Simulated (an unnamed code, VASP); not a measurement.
BP in VASP and in the unnamed code

The input POSCAR:

```
BP
1.0
    0.0000000000      2.3127539195      2.3127539195
    2.3127539195      0.0000000000      2.3127539195
    2.3127539195      2.3127539195      0.0000000000
B P
1 1
Direct
    0.0000000000      0.0000000000      0.0000000000
    0.2500000000      0.2500000000      0.2500000000
```

Contents of INCAR.step1:

```
SYSTEM = BP
  PREC = Accurate
  ENCUT = 550
  ISMEAR = 0
  SIGMA = 0.02
  LREAL = .False.
  LASPH = .True.
  NELM = 120
  NBANDS = 11
  GGA = PE
  ALGO = Normal
  EDIFF = 1E-5
  LWAVE = .True.
  LCHARG = .False.
  GGA_COMPAT = .False.
```

The input INCAR.step2:

```
SYSTEM = BP
  PREC = Accurate
  ENCUT = 550
  EDIFF = 1E-6
  ISMEAR = 0
  SIGMA = 0.02
  LREAL = .False.
  LASPH = .True.
  NELM = 120
  ALGO = Normal
  ISIF = 2
  LWAVE = .False.
  LCHARG = .False.
  METAGGA = R2SCAN
  LMIXTAU = .True.
  NBANDS = 11
  ISTART = 1
  GGA_COMPAT = .False.
```

Contents of KPOINTS:

```
regular mesh
0
Gamma
  10 10 10
  0 0 0
```

Input for the unnamed code:

```yaml
crystal:
  lattice:
    - [0.0, 2.3127539195, 2.3127539195]
    - [2.3127539195, 0.0, 2.3127539195]
    - [2.3127539195, 2.3127539195, 0.0]
  atoms:
    - { symbol: B, position: [0.0, 0.0, 0.0] }
    - { symbol: P, position: [0.25, 0.25, 0.25] }
basis:
  ecutwfc: 500
kpoints:
  mp_grid: { grid: [10, 10, 10] }
hamiltonian:
  xc: r2scan
scf:
  occupations: { method: gaussian, width: 0.02 }
output:
  forces: true
  stress: true
  eigenvalues: true
```

Alike in both runs: task single point; functional r2SCAN; k mesh 10 × 10 × 10; occupations gaussian, width 0.02 eV; no spin polarisation.

|  | VASP | unnamed code |
| --- | --- | --- |
| version | VASP 6.6.1 | unnamed code |
| potentials or method | VASP PAW PBE potentials, release 64 (B, P) | scalar-relativistic, plane waves, PAW |
| plane-wave cutoff (eV) | 550 | 500 |
| valence electrons in the cell | 8 | 8 |

```csv
,VASP,unnamed code,unnamed code less VASP
gap on the k mesh at the Fermi level (eV),1.52,1.49,-0.031
least direct gap on the mesh (eV),3.56,3.52,-0.040
pressure (GPa),-9.3,-8.8,+0.46
```

VASP's potentials were made for PBE, not for r2SCAN.

Cost of the runs:

- unnamed code: 1.7 s of wall time on 1 thread of an Intel Xeon at 2.3 GHz, started by `dft run input.yaml --threads 1 --pin off --max-ram 3072MiB --backend cpu --events-out ev --progress --plain --runs-dir out`.

Each time is that of a single run on a shared host, so it is rough. A run may also have computed things that aren't shown. The unnamed code was a development build.
